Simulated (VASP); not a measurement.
Crystal: ZnO.

```
CELL_PARAMETERS angstrom
3.24931 0.00000 0.00000
-1.62465 2.81398 0.00000
0.00000 0.00000 5.20571
ATOMIC_POSITIONS crystal
Zn 0.33333 0.66667 0.50000
Zn 0.66667 0.33333 0.00000
O 0.66667 0.33333 0.37901
O 0.33333 0.66667 0.87901
```

| Property | Result |
| --- | --- |
| Program | VASP 6.6.1 |
| Task | relaxation of cell and atoms |
| Functional | PBE |
| Potentials or basis | VASP PAW PBE potentials, release 64 (Zn, O) |
| Cutoff | 600 eV |
| k mesh | 21 × 21 × 12 |
| Occupations | gaussian, width 0.02 eV |
| Spin | no spin polarisation |

At the start: pressure 5.8 GPa; volume 11.90 Å³/atom.

Task: How do energy, volume and symmetry change on relaxing?

Result: Over 11 steps the energy falls by 9.0 meV/atom and the volume is 12.40 Å³/atom (+4.2 %); space group P6_3mc (No. 186, to 0.1 Å) before and after.

The path:
```csv
step,energy change (eV),largest force (eV/Å),pressure (GPa),volume (Å³)
1,0.0000,0.0740,5.81,47.60
2,-0.0272,0.0275,-2.53,50.63
3,-0.0357,0.0016,0.01,49.59
4,-0.0357,0.0026,-0.11,49.63
5,-0.0358,0.0098,0.05,49.58
6,-0.0358,0.0106,0.05,49.57
7,-0.0358,0.0121,0.08,49.56
8,-0.0358,0.0110,0.08,49.56
9,-0.0358,0.0104,0.02,49.58
10,-0.0358,0.0097,-0.03,49.60
11,-0.0358,0.0003,0.01,49.59
```

Final structure:
```xyz
4
Lattice="3.2860 0.0000 0.0000 -1.6430 2.8458 0.0000 0.0000 0.0000 5.3027" Properties=species:S:1:pos:R:3 pbc="T T T"
Zn    0.0000    1.8972    2.6511
Zn    1.6430    0.9486    5.3025
O     1.6430    0.9486    2.0100
O     0.0000    1.8972    4.6614
```

The PBE cell relaxation behind this (4 atoms in its input) took 69 min of wall time on one MPI rank of virtual AMD Turin. Command: `mpirun -np 1 vasp_std > vasp.out`. The host was shared with other jobs.
